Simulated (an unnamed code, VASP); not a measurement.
## I: VASP beside the unnamed code

```
CELL_PARAMETERS angstrom
3.56715 -2.15791 0.00000
3.56715 2.15791 0.00000
0.00000 0.00000 9.53760
ATOMIC_POSITIONS crystal
I 0.82118 0.17882 0.12308
I 0.17882 0.82118 0.87692
I 0.32118 0.67882 0.37692
I 0.67882 0.32118 0.62308
```

Alike in both runs: functional LDA; k mesh 12 × 12 × 6; occupations gaussian, width 0.05 eV; no spin polarisation.

The unnamed code relaxed the structure, and its values are those at the end. VASP's run is a single point on that final structure, the one shown.

|  | VASP | unnamed code |
| --- | --- | --- |
| version | VASP 6.6.1 | unnamed code |
| potentials or method | VASP PAW LDA potentials, release 64 (I) | scalar-relativistic, plane waves, PAW |
| plane-wave cutoff (eV) | 520 | 420 |
| valence electrons in the cell | 28 | 68 |

|  | VASP | unnamed code | unnamed code less VASP |
| --- | --- | --- | --- |
| gap on the k mesh at the Fermi level (eV) | 0.71 | 0.71 | -0.006 |
| least direct gap on the mesh (eV) | 0.96 | 0.96 | -0.001 |
| pressure (GPa) | 0.0 | 0.0 | 0.00 |
| rms of the force components (eV/Å) | 0.005 | 0.002 | -0.0034 |

LDA's correlation is that of Perdew and Zunger in VASP and of Perdew and Wang (1992) in the unnamed code. VASP's potentials hold 28 valence electrons a cell and the unnamed code's 68, so a difference there can come from the potentials and not from the codes.

Spin-orbit coupling is off throughout.
